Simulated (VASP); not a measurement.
# BeSn2S3: single point with PBE

Crystal: BeSn2S3.

```
Be Sn S
1.0
     5.66909    0.00000    0.00000
    -2.83455    4.90958    0.00000
     0.00000    0.00000    4.73482
Be Sn S
1 2 3
Direct
  0.00000 0.00000 0.50000
  0.33333 0.66667 0.00000
  0.66667 0.33333 0.00000
  0.33333 0.66667 0.50000
  0.66667 0.33333 0.50000
  0.00000 0.00000 0.00000
```

The cell was generated, and may not be a known phase.

- Program: VASP 6.6.1
- Task: single point
- Functional: PBE
- Potentials or basis: VASP PAW PBE potentials, release 64 (Be, Sn_d, S)
- Cutoff: 600 eV
- k mesh: 3 × 3 × 2
- Occupations: gaussian, width 0.15 eV
- Spin: no spin polarisation

```
Pressure               : 0.0 GPa
Band gap on the k mesh : zero (bands 24 and 25 overlap by 1.92 eV)
```

Levels at points of the mesh, in eV from the Fermi level:
```csv
k point,band 21,band 22,band 23,band 24,band 25,band 26,band 27,band 28
"(0.00, 0.00, 0.00)",-3.84,-2.95,-1.07,-1.07,-0.26,0.60,0.60,3.99
"(0.00, 0.00, 0.50)",-1.97,-1.97,-1.69,-1.69,0.59,2.86,2.99,3.12
```

It took 77 s on 1 thread of Intel Xeon 8481C (shared host), peak memory 0.29 GiB.

Caveat: the k points lie up to 0.66 Å⁻¹ apart, too coarse for converged energies and pressures of a metal; spin-orbit coupling is left out, which moves the levels of the heavy elements.
